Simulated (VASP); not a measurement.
# HfN: elastic constants with PBEsol

Crystal: HfN.

```
Hf N
1.0
     0.00000    2.25126    2.25126
     2.25126    0.00000    2.25126
     2.25126    2.25126    0.00000
Hf N
1 1
Direct
  0.00000 0.00000 0.00000
  0.50000 0.50000 0.50000
```

```yaml
Program: VASP 6.6.1
Task: elastic constants
Functional: PBEsol
Potentials_or_basis: VASP PAW PBE potentials, release 64 (Hf_pv, N)
Cutoff: 600 eV
k_mesh: 16 × 16 × 16
Occupations: fermi-dirac, width 0.15 eV
Spin: no spin polarisation
Dipole_correction: no
Ions_in_elastic_constants: relaxed
Further_INCAR_settings: ALGO = Normal; EDIFF = 1e-08; IBRION = 6; POTIM = 0.015; NSW = 1; ISIF = 3
```

```yaml
Elastic_constants_C11_C12_C44: 627, 109, 127 GPa
Voigt_bulk_modulus: 282 GPa
Highest_phonon_frequency_at_Γ: 502 cm⁻¹
```

Phonon frequencies in cm⁻¹ (negative: imaginary):
```tsv
q point	frequencies
(0.000, 0.000, 0.000)	0 0 0 502 502 502
```

Elastic tensor in Voigt notation (GPa, in the Cartesian axes of the cell as first typed):
```
627 109 109   0   0   0
109 627 109   0   0   0
109 109 627   0   0   0
  0   0   0 127   0   0
  0   0   0   0 127   0
  0   0   0   0   0 127
```

Clamped-ion elastic tensor (GPa):
```
627 109 109   0   0   0
109 627 109   0   0   0
109 109 627   0   0   0
  0   0   0 127   0   0
  0   0   0   0 127   0
  0   0   0   0   0 127
```

Run time: 26 min on 1 thread of AMD EPYC 9R45 96-Core Processor (Zen 5) (shared host), peak memory 0.67 GiB.

On the elastic constants: the cell is under a tension of 2.3 GPa (a pressure of −2.3 GPa), the mean of the first three numbers on OUTCAR's first "in kB" line. By convention, VASP's IBRION = 6 tables give the curvature of the energy in logarithmic strain, while the moduli and stability follow from the slopes of stress against strain. In a stressed cell the two differ by the pressure in the nine constants of the upper-left block (C11, C12, …, C33). So 2.3 GPa was taken from those nine, and the others, such as C44, are unchanged. That makes C11 627 GPa in place of 630, and the Voigt bulk modulus 282 GPa in place of 284.

Caveat: the cell is under stress, which shifts elastic constants; the PAW data sets were made with another functional, which shifts forces and pressure a little.
